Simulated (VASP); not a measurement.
# BaMgAsF (P4/nmm) in VASP: single point with PBE

Aim: the single point of BaMgAsF with PBE.

All numbers are computed with VASP 6.6.1; they aren't measurements. Logs are shortened: lines on timing, memory, paths and dates and some standing lists are left out, and cuts for length are marked.

### 1 The cell of the first run

It takes space group P4/nmm (No. 129, tetragonal). The conventional cell has a = 4.386 Å, b = 4.386 Å, c = 9.592 Å, α = 90.00°, β = 90.00°, γ = 90.00°. Within 3.6 Å of Ba (site symmetry 4mm) lie 4 F at 2.65 Å and 4 As at 3.57 Å. Within 3.6 Å of As (site symmetry 4mm) lie 4 Mg at 2.68 Å and 4 Ba at 3.57 Å. Within 3.5 Å of Mg (site symmetry -4m2) lie 4 As at 2.68 Å and 4 Mg at 3.10 Å. F (site symmetry -4m2) has 4 Ba at 2.65 Å and 4 F at 3.10 Å within 3.5 Å.

### 2 Single point, PBE

INCAR

```
SYSTEM = BaMgAsF
ALGO = Normal
EDIFF = 1E-6
ENCUT = 600
GGA = PE
GGA_COMPAT = .False.
ISIF = 2
ISMEAR = 0
LASPH = .True.
LCHARG = .False.
LREAL = .False.
LWAVE = .False.
NBANDS = 34
NELM = 120
PREC = Accurate
SIGMA = 0.1
```

KPOINTS

```
k-points
0
Gamma
  4 4 2
  0 0 0
```

POSCAR

```
BaMgAsF
1.0
    4.3855000000      0.0000000000      0.0000000000
    0.0000000000      4.3855000000      0.0000000000
    0.0000000000      0.0000000000      9.5918000000
Ba As Mg F
2 2 2 2
Direct
    0.5000000000      0.0000000000      0.1547000000
    0.0000000000      0.5000000000      0.8453000000
    0.5000000000      0.0000000000      0.6610000000
    0.0000000000      0.5000000000      0.3390000000
    0.5000000000      0.5000000000      0.5000000000
    0.0000000000      0.0000000000      0.5000000000
    0.5000000000      0.5000000000      0.0000000000
    0.0000000000      0.0000000000      0.0000000000
```

Potentials or basis: VASP PAW PBE potentials, release 64 (Ba_sv, As, Mg, F).

On the command line:

```
cat potpaw_PBE.64/Ba_sv/POTCAR potpaw_PBE.64/As/POTCAR potpaw_PBE.64/Mg/POTCAR potpaw_PBE.64/F/POTCAR > POTCAR
mpirun -np 1 vasp_std > vasp.out
```

OUTCAR:

```text
SYSTEM = BaMgAsF
   EDIFF = 1E-6
   ENCUT = 600
   GGA = PE
   ISIF = 2
   ISMEAR = 0
   LASPH = .True.
   LREAL = .False.
   NELM = 120
   PREC = Accurate

 ion  position               nearest neighbor table
   1  0.500  0.000  0.155-   7 2.65   8 2.65   7 2.65   8 2.65   4 3.57   4 3.57   4 3.57   4 3.57
                             5 3.97   6 3.97   5 3.97   6 3.97   2 4.29   2 4.29   2 4.29   2 4.29
   2  0.000  0.500  0.845-   7 2.65   8 2.65   8 2.65   7 2.65   3 3.57   3 3.57   3 3.57   3 3.57
                             5 3.97   5 3.97   6 3.97   6 3.97   1 4.29   1 4.29   1 4.29   1 4.29
   3  0.500  0.000  0.661-   5 2.68   6 2.68   5 2.68   6 2.68   2 3.57   2 3.57   2 3.57   2 3.57

   4  0.000  0.500  0.339-   5 2.68   6 2.68   6 2.68   5 2.68   1 3.57   1 3.57   1 3.57   1 3.57

   5  0.500  0.500  0.500-   3 2.68   4 2.68   3 2.68   4 2.68   6 3.10   6 3.10   6 3.10   6 3.10
                             2 3.97   1 3.97   2 3.97   1 3.97
   6  0.000  0.000  0.500-   3 2.68   4 2.68   4 2.68   3 2.68   5 3.10   5 3.10   5 3.10   5 3.10
                             1 3.97   2 3.97   2 3.97   1 3.97
   7  0.500  0.500  0.000-   1 2.65   2 2.65   1 2.65   2 2.65
   8  0.000  0.000  0.000-   1 2.65   2 2.65   2 2.65   1 2.65

  LATTYP: Found a simple tetragonal cell.
 ALAT       =     4.3855000000
 C/A-ratio  =     2.1871622392

  Lattice vectors:

 A1 = (   4.3855000000,   0.0000000000,   0.0000000000)
 A2 = (   0.0000000000,   4.3855000000,   0.0000000000)
 A3 = (   0.0000000000,   0.0000000000,   9.5918000000)

Analysis of symmetry for initial positions (statically):
=====================================================================
 Subroutine PRICEL returns:
 Original cell was already a primitive cell.

 Routine SETGRP: Setting up the symmetry group for a
 simple tetragonal supercell.

 Subroutine GETGRP returns: Found 16 space group operations
 (whereof  8 operations were pure point group operations)
 out of a pool of 16 trial point group operations.

The static configuration has the point symmetry D_2d.
 The point group associated with its full space group is D_4h.

Analysis of symmetry for dynamics (positions and initial velocities):
=====================================================================
 Subroutine PRICEL returns:
 Original cell was already a primitive cell.

 Routine SETGRP: Setting up the symmetry group for a
 simple tetragonal supercell.

 Subroutine GETGRP returns: Found 16 space group operations
 (whereof  8 operations were pure point group operations)
 out of a pool of 16 trial point group operations.

The dynamic configuration has the point symmetry D_2d.
 The point group associated with its full space group is D_4h.

 Subroutine INISYM returns: Found 16 space group operations
 (whereof  8 operations are pure point group operations),
 and found     1 'primitive' translations

----------------------------------------------------------------------------------------

                                     Primitive cell

  volume of cell :     184.4754

  direct lattice vectors                    reciprocal lattice vectors
     4.385500000  0.000000000  0.000000000     0.228024171  0.000000000  0.000000000
     0.000000000  4.385500000  0.000000000     0.000000000  0.228024171  0.000000000
     0.000000000  0.000000000  9.591800000     0.000000000  0.000000000  0.104255718

  length of vectors
     4.385500000  4.385500000  9.591800000     0.228024171  0.228024171  0.104255718

  position of ions in fractional coordinates (direct lattice)
     0.500000000  0.000000000  0.154700000
     0.000000000  0.500000000  0.845300000
     0.500000000  0.000000000  0.661000000
     0.000000000  0.500000000  0.339000000
     0.500000000  0.500000000  0.500000000
     0.000000000  0.000000000  0.500000000
     0.500000000  0.500000000  0.000000000
     0.000000000  0.000000000  0.000000000

  ion indices of the primitive-cell ions
   primitive index   ion index
                 1           1
                 2           2
                 3           3
                 4           4
                 5           5
                 6           6
                 7           7
                 8           8

----------------------------------------------------------------------------------------

 KPOINTS: k-points

Automatic generation of k-mesh.
 Grid dimensions read from file:
 generate k-points for:    4    4    2

 Generating k-lattice:

  Cartesian coordinates                     Fractional coordinates (reciprocal lattice)
     0.057006043  0.000000000  0.000000000     0.250000000  0.000000000  0.000000000
     0.000000000  0.057006043  0.000000000     0.000000000  0.250000000  0.000000000
     0.000000000  0.000000000  0.052127859     0.000000000  0.000000000  0.500000000

  Length of vectors
     0.057006043  0.057006043  0.052127859

  Shift w.r.t. Gamma in fractional coordinates (k-lattice)
     0.000000000  0.000000000  0.000000000

 Subroutine IBZKPT returns following result:
 ===========================================

 Found     12 irreducible k-points:

 Following reciprocal coordinates:
            Coordinates               Weight
  0.000000  0.000000  0.000000      1.000000
  0.250000  0.000000  0.000000      4.000000
  0.500000  0.000000  0.000000      2.000000
  0.250000  0.250000  0.000000      4.000000
  0.500000  0.250000  0.000000      4.000000
  0.500000  0.500000  0.000000      1.000000
  0.000000  0.000000  0.500000      1.000000
  0.250000  0.000000  0.500000      4.000000
  0.500000  0.000000  0.500000      2.000000
  0.250000  0.250000  0.500000      4.000000
  0.500000  0.250000  0.500000      4.000000
  0.500000  0.500000  0.500000      1.000000
   k-points           NKPTS =     12   k-points in BZ     NKDIM =     12   number of bands    NBANDS=     34
   number of dos      NEDOS =    301   number of ions     NIONS =      8
   total plane-waves  NPLWV = 103680
   dimension x,y,z NGX =    36 NGY =   36 NGZ =   80
   dimension x,y,z NGXF=    72 NGYF=   72 NGZF=  160
   ions per type =               2   2   2   2
   NGX,Y,Z   is equivalent  to a cutoff of  13.65, 13.65, 13.87 a.u.
   NGXF,Y,Z  is equivalent  to a cutoff of  27.29, 27.29, 27.73 a.u.
 SYSTEM =  BaMgAsF
   PREC   = accura    normal or accurate (medium, high low for compatibility)
   ISTART =      0    job   : 0-new  1-cont  2-samecut
   ICHARG =      2    charge: 1-file 2-atom 10-const
   ISPIN  =      1    spin polarized calculation?
   LNONCOLLINEAR =      F non collinear calculations
   LSORBIT =      F    spin-orbit coupling
   LASPH  =      T    aspherical Exc in radial PAW
   ENCUT  =  600.0 eV  44.10 Ry    6.64 a.u.   8.76  8.76 19.16*2*pi/ulx,y,z
   NELM   =    120;   NELMIN=  2; NELMDL= -5     # of ELM steps
   EDIFF  = 0.1E-05   stopping-criterion for ELM
   LREAL  =      F    real-space projection
   EDIFFG = 0.1E-04   stopping-criterion for IOM
   NSW    =      0    number of steps for IOM
   IBRION =     -1    ionic relax: 0-MD 1-quasi-New 2-CG
   NFREE  =      0    steps in history (QN), initial steepest desc. (CG)
   ISIF   =      2    stress and relaxation
   ISYM   =      2    0-nonsym 1-usesym 2-fastsym
   POTIM  = 0.5000    time-step for ionic-motion
   TEBEG  =    0.0;   TEEND  =   0.0 temperature during run
   PSTRESS=    0.0 pullay stress
   NELECT =      48.0000    total number of electrons
   NUPDOWN=      -1.0000    fix difference up-down
   EMIN   =  10.00;   EMAX   =-10.00  energy-range for DOS
   EFERMI =   0.00;   METHOD = LEGACY
   ISMEAR =     0;   SIGMA  =   0.10  broadening in eV -4-tet -1-fermi 0-gaus
   EFERMI_NEDOS =   21; number of points for ismear=-14 and -15
   IALGO  =     38    algorithm
   IMIX   =      4    mixing-type and parameters
     AMIX     =   0.40;   BMIX     =  1.00
     AMIX_MAG =   1.60;   BMIX_MAG =  1.00
  volume/ion in A,a.u.               =      23.06       155.61
  Fermi-wavevector in a.u.,A,eV,Ry     =   1.045143  1.975034 14.861974  1.092324
  Thomas-Fermi vector in A             =   2.179926
   LORBIT       =      0    0 simple, 1 ext, 2 COOP (PROOUT), +10 PAW based schemes
   GGA     = PE    functional components
   LHFCALC =     F    Hartree Fock is set to
   AEXX    =    0.0000 exact exchange contribution
   IVDW    =     0    specifies the selected vdW correction
   LEPSILON=     F    determine dielectric tensor
   LRPA    =     F    only Hartree local field effects (RPA)
 non-spin polarized calculation
 Gauss-broadening in eV      SIGMA  =   0.10
  energy-cutoff  :      600.00
  volume of cell :      184.48
 maximum number of plane-waves:      6184
 NGX is ok and might be reduce to    36

 number of electron      47.9999971 magnetization

 Free energy of the ion-electron system (eV)
  ---------------------------------------------------
  ext. energy  EPLUGINS =         0.00000000
  ---------------------------------------------------
  free energy    TOTEN  =       -36.21069745 eV

  energy without entropy =      -36.21069745  energy(sigma->0) =      -36.21069745

 E-fermi :   3.0582     XC(G=0):  -9.0455

 val. band max:        2.5191829652   @ k =   0.0000   0.0000   0.0000
 cond. band min:       4.0521691751   @ k =   0.0000   0.0000   0.0000
 fundamental gap:      1.5329862098
 Fermi energy:         3.0581997412

 k-point     1 :       0.0000    0.0000    0.0000
  band No.  band energies     occupation
      1     -24.7702      2.00000
      2     -24.5895      2.00000
      3     -20.7782      2.00000
      4     -20.7461      2.00000
      5      -9.9318      2.00000
      6      -9.9318      2.00000
[... 26 lines left out ...]
     33       8.2933      0.00000
     34       8.3337      0.00000

 k-point     2 :       0.2500    0.0000    0.0000
  band No.  band energies     occupation
      1     -24.7196      2.00000
      2     -24.5901      2.00000
      3     -20.8100      2.00000
      4     -20.7900      2.00000
      5     -10.0625      2.00000
      6      -9.9458      2.00000
[... 362 lines left out ...]
 k-point    12 :       0.5000    0.5000    0.5000
  band No.  band energies     occupation
      1     -24.5768      2.00000
      2     -24.5768      2.00000
      3     -20.9149      2.00000
      4     -20.9149      2.00000
      5     -10.0157      2.00000
      6     -10.0157      2.00000
[... 26 lines left out ...]
     33       9.5050      0.00000
     34       9.5105      0.00000

------------------------ aborting loop because EDIFF is reached ----------------------------------------

  FORCE on cell =-STRESS in cart. coord.  units (eV):
  Direction    XX          YY          ZZ          XY          YZ          ZX
  --------------------------------------------------------------------------------------
  -------------------------------------------------------------------------------------
  Total        2.2607986      2.2607986      1.8830700      0.0000000      0.0000000      0.0000000
  in kB       19.6351447     19.6351447     16.3545540      0.0000000      0.0000000      0.0000000
  external PRESSURE =      18.5416145 kB  Pullay stress =       0.0000000 kB

 VOLUME and BASIS-vectors are now :
 -----------------------------------------------------------------------------
  energy-cutoff  :      600.00
  volume of cell :      184.48
      direct lattice vectors                 reciprocal lattice vectors
     4.385500000  0.000000000  0.000000000     0.228024171  0.000000000  0.000000000
     0.000000000  4.385500000  0.000000000     0.000000000  0.228024171  0.000000000
     0.000000000  0.000000000  9.591800000     0.000000000  0.000000000  0.104255718

 POSITION                                       TOTAL-FORCE (eV/Angst)
 -----------------------------------------------------------------------------------
      2.19275      0.00000      1.48385         0.000000     -0.000000      0.243879
      0.00000      2.19275      8.10795         0.000000      0.000000     -0.243879
      2.19275      0.00000      6.34018         0.000000      0.000000      0.078675
      0.00000      2.19275      3.25162         0.000000     -0.000000     -0.078675
      2.19275      2.19275      4.79590         0.000000      0.000000     -0.000000
      0.00000      0.00000      4.79590         0.000000     -0.000000     -0.000000
      2.19275      2.19275      0.00000        -0.000000      0.000000     -0.000000
      0.00000      0.00000      0.00000         0.000000     -0.000000     -0.000000
 -----------------------------------------------------------------------------------
    total drift:                                0.000000      0.000000      0.000000

  FREE ENERGIE OF THE ION-ELECTRON SYSTEM (eV)
  ---------------------------------------------------
  free  energy   TOTEN  =       -36.2106974547 eV

  energy  without entropy=      -36.2106974547  energy(sigma->0) =      -36.21069745
```

Run time: 1.8 min. Hardware: 1 thread of Intel Xeon (Emerald Rapids), shared host; peak memory 0.37 GiB.

What came out:

- Free energy: -36.2107 eV
- Pressure: 1.9 GPa
- Largest force: 0.244 eV/Å
- Band gap on the k mesh: 1.53 eV

Forces on the atoms (eV/Å):
```
Ba   0.000  0.000  0.244
Ba   0.000  0.000 -0.244
As   0.000  0.000  0.079
As   0.000  0.000 -0.079
Mg   0.000  0.000  0.000
Mg   0.000  0.000  0.000
F    0.000  0.000  0.000
F    0.000  0.000  0.000
```

Caveat: spin-orbit coupling is left out, which moves the levels of the heavy elements.
